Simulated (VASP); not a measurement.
The system is YSi.

```
Y Si
1.0
     3.54036    0.00000    0.00000
     0.00000    3.54036    0.00000
     0.00000    0.00000    3.54036
Y Si
1 1
Direct
  0.00000 0.00000 0.00000
  0.50000 0.50000 0.50000
```

Base run:

| Item | Value |
| --- | --- |
| Program | VASP 6.6.1 |
| Functional | LDA |
| Potentials or basis | VASP PAW LDA potentials, release 64 (Y_sv, Si) |
| Cutoff | 500 eV |
| k mesh | 10 × 10 × 10 |
| Occupations | gaussian, width 0.05 eV |
| Spin | no spin polarisation |

Its results: band gap on the k mesh zero (an odd number of electrons rules out a gap without spin polarisation); pressure -4.7 GPa.

The run is repeated on the same cell with these changes: functional from LDA to revPBE; potentials or basis from VASP PAW LDA potentials, release 64 (Y_sv, Si) to VASP PAW PBE potentials, release 64 (Y_sv, Si). What comes out?

Band gap on the k mesh zero (an odd number of electrons rules out a gap without spin polarisation); pressure 1.2 GPa.

Caveats: an odd number of electrons without spin polarisation forces a metal; a magnetic or distorted state may lie lower; the cell stands under tension (at least some runs); the PAW data sets were made with another functional, which shifts forces and pressure a little (at least some runs).

Wall time of the runs with 2 atoms in the input: revPBE single point, 38 s; LDA single point, 51 s. They ran on one MPI rank of Intel Xeon 8481C. Launch command: `mpirun -np 1 vasp_std > vasp.out`. Each time covers all that its run computed. The hosts were shared, so the times are rough.
